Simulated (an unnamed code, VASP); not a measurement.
## Na3Ti2O in VASP and in the unnamed code

```
Na Ti O
1.0
     6.68488    0.00000    0.00000
    -3.34244    5.78927    0.00000
     0.00000    0.00000    5.72656
Na Ti O
3 2 1
Direct
  0.50000 0.00000 0.00000
  0.00000 0.50000 0.00000
  0.50000 0.50000 0.00000
  0.00000 0.00000 0.18110
  0.00000 0.00000 0.81890
  0.00000 0.00000 0.50000
```

Alike in both runs: functional PBE; k mesh 6 × 6 × 8; occupations gaussian, width 0.1 eV; no spin polarisation.

The unnamed code relaxed the structure, and its values are those at the end. VASP's run is a single point on that final structure, the one shown.

|  | VASP | unnamed code |
| --- | --- | --- |
| version | VASP 6.6.1 | unnamed code |
| potentials or method | VASP PAW PBE potentials, release 64 (Na_pv, Ti_sv, O) | scalar-relativistic, plane waves, PAW |
| plane-wave cutoff (eV) | 520 | 420 |
| valence electrons in the cell | 51 | 57 |

```csv
,VASP,unnamed code,unnamed code less VASP
gap on the k mesh at the Fermi level (eV),none,none,-
pressure (GPa),0.1,0.0,-0.13
rms of the force components (eV/Å),0.048,0.000,-0.0481
```

A gap of «none» marks a metal or a gap that the smearing closes. VASP's potentials hold 51 valence electrons a cell and the unnamed code's 57, so a difference there can come from the potentials and not from the codes.

Run times:

- unnamed code: 62 s of wall time on 1 thread of an Arm Neoverse V2, started by `dft run input.yaml --threads 1 --pin off --max-ram 2560MiB --backend cpu --events-out ev --progress --plain --runs-dir out`.

Each time is that of a single run on a host shared with other jobs, which can slow it. The unnamed code's time covers its whole relaxation, of 4 steps. The unnamed code was a development build.
